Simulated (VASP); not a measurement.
Input of a VASP 6.6.1 run:

File POSCAR:

```
MnO
1.0
    0.0000000000      2.2531730023      2.2531730023
    2.2531730023      0.0000000000      2.2531730023
    2.2531730023      2.2531730023      0.0000000000
Mn O
1 1
Direct
    0.0000000000      0.0000000000      0.0000000000
    0.5000000000      0.5000000000      0.5000000000
```

File INCAR.step1:

```
PREC = Accurate ; ENCUT = 520
EDIFF = 1E-5 ; ISMEAR = -1
SIGMA = 0.05 ; LREAL = F
LASPH = T ; NELM = 150
ALGO = Normal ; ISIF = 2
LWAVE = T ; LCHARG = F
ISPIN = 2 ; MAGMOM = 4 0
LORBIT = 11 ; LMAXMIX = 4
NBANDS = 20 ; GGA = PE
KPAR = 4
```

File INCAR.step2:

```
PREC = Accurate ; ENCUT = 520
EDIFF = 1E-6 ; ISMEAR = -1
SIGMA = 0.05 ; LREAL = F
LASPH = T ; NELM = 150
ALGO = Normal ; ISIF = 2
LWAVE = F ; LCHARG = F
ISPIN = 2 ; MAGMOM = 4 0
LORBIT = 11 ; LMAXMIX = 4
GGA = PE ; LHFCALC = T
AEXX = 0.25 ; PRECFOCK = Normal
NBANDS = 20 ; ISTART = 1
KPAR = 4
```

KPOINTS

```
Automatic mesh
0
Gamma
  6 6 6
```

Potentials or basis: VASP PAW PBE potentials, release 64 (Mn_pv, O).

Run with:

```sh
$ cat potpaw_PBE.64/Mn_pv/POTCAR potpaw_PBE.64/O/POTCAR > POTCAR
$ cp INCAR.step1 INCAR
$ mpirun -np 4 vasp_std > vasp.out
$ cp INCAR.step2 INCAR
$ mpirun -np 4 vasp_std > vasp.out
```

Q: Estimate the pressure.

A: -4.8 GPa.

Q: Predict the site moments.

A: Mn +4.59; O +0.19 μB.

Q: What does it give for the band gap on the k mesh?

A: 1.91 eV (least direct gap 4.45 eV).

Caveat: the cell stands under tension; the PAW data sets were made with another functional, which shifts forces and pressure a little; a cell with one magnetic atom can't hold antiferromagnetic order, which such compounds often take. A k mesh can miss the band edges.

Timing: the PBE0 single point behind this (2 atoms in its input) took 24 min of wall time on 4 MPI ranks of AMD EPYC 9755. The host was shared with other jobs.
